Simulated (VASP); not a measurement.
Here is a VASP 6.6.1 calculation.

Contents of INCAR:

```
SYSTEM = LaSeCl
ALGO = Normal ; DIPOL = 0.5 0.5 0.500
EDIFF = 1E-6 ; ENCUT = 400
GGA = PE ; GGA_COMPAT = .False.
IDIPOL = 3 ; ISIF = 2
ISMEAR = 0 ; IVDW = 12
LASPH = .True. ; LCHARG = .False.
LDIPOL = .True. ; LMAXMIX = 6
LREAL = .False. ; LWAVE = .False.
NBANDS = 19 ; NELM = 200
NELMDL = -8 ; PREC = Accurate
SIGMA = 0.1
```

KPOINTS

```
k-points
0
Gamma
  6 6 1
  0 0 0
```

POSCAR

```
LaSeCl
1.0
    4.2878950400      0.0000000000      0.0000000000
   -2.1439475200      3.7134260334      0.0000000000
    0.0000000000      0.0000000000     32.0000000000
La Se Cl
1 1 1
Direct
    0.0000000000      0.0000000000      0.5000000000
    0.3333333333      0.6666666667      0.5545592859
    0.6666666667      0.3333333333      0.4454407141
```

Potentials or basis: VASP PAW PBE potentials, release 64 (La, Se, Cl).

Command:

```bash
$ cat potpaw_PBE.64/La/POTCAR potpaw_PBE.64/Se/POTCAR potpaw_PBE.64/Cl/POTCAR > POTCAR
$ mpirun -np 1 vasp_std > vasp.out
```

(1) Estimate the band gap on the k mesh.

(2) Predict the dispersion energy per atom.

(3) What does it give for the largest force?

Answers

(1) 2.22 eV (least direct gap 2.28 eV).

(2) -0.176 eV.

(3) 1.713 eV/Å.

Caveat: spin-orbit coupling is left out, which moves the levels of the heavy elements.

The PBE+D3(BJ) single point behind this (3 atoms in its input) took 1.9 min of wall time on one MPI rank of Intel Xeon 8481C. The host was shared with other jobs, which can slow a run.
